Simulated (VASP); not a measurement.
**LuAlN2: single point with PBEsol**

The system is LuAlN2.

```xyz
4
Lattice="1.5700 0.9065 5.0620 -1.5700 0.9065 5.0620 0.0000 -1.8129 5.0620" Properties=species:S:1:pos:R:3 pbc="T T T"
Al    1.5700    0.9065    5.0620
Lu    0.0000    0.0000    7.5930
N     0.0000    0.0000    3.9410
N     0.0000    0.0000   11.2450
```

* Program: VASP 6.6.1
* Task: single point
* Functional: PBEsol
* Potentials or basis: VASP PAW PBE potentials, release 64 (Al, Lu, N)
* Cutoff: 600 eV
* k mesh: 6 × 6 × 6
* Occupations: gaussian, width 0.01 eV
* Spin: no spin polarisation
* Dipole correction: no
* Further INCAR settings: ALGO = Normal; EDIFF = 1e-06; NBANDS = 27; ISYM = 0

```yaml
Pressure: -1.4 GPa
Largest_force: 0.036 eV/Å
Band_gap_on_the_k_mesh: 0.50 eV (least direct gap 2.03 eV)
```

Forces in eV/Å, atoms in the order of the input:
```
Al   0.000  0.000  0.000
Lu   0.000  0.000  0.000
N    0.000  0.000 -0.036
N    0.000  0.000  0.036
```

Stress tensor (GPa, compression positive):
```
-0.94  0.00  0.00
 0.00 -0.94  0.00
 0.00  0.00 -2.18
```

Levels at points of the mesh, in eV from the valence-band top:
```tsv
k point	band 17	band 18	band 19	band 20	band 21	band 22
(0.00, 0.00, 0.00)	-0.50	-0.50	0.00	2.84	4.24	4.24
(0.50, 0.00, 0.00)	-3.34	-1.45	-0.99	2.16	5.77	7.27
(0.00, 0.50, 0.00)	-3.34	-1.45	-0.99	2.16	5.77	7.27
(0.00, 0.00, 0.50)	-3.34	-1.45	-0.99	2.16	5.77	7.27
(0.50, 0.50, 0.00)	-2.47	-2.13	-1.53	0.50	4.92	6.06
(0.50, 0.00, 0.50)	-2.47	-2.13	-1.53	0.50	4.92	6.06
(0.00, 0.50, 0.50)	-2.47	-2.13	-1.53	0.50	4.92	6.06
(0.50, 0.50, 0.50)	-2.19	-1.01	-1.01	3.00	4.61	4.61
```

Run time: 7.8 min on 1 thread of Intel Xeon 8481C, with other jobs on the host, peak memory 0.46 GiB.

Caveat: semilocal functionals underestimate gaps, and a narrow one can read as zero; the PAW data sets were made with another functional, which shifts forces and pressure a little; spin-orbit coupling is left out, which moves the levels of the heavy elements. A k mesh can miss the band edges.
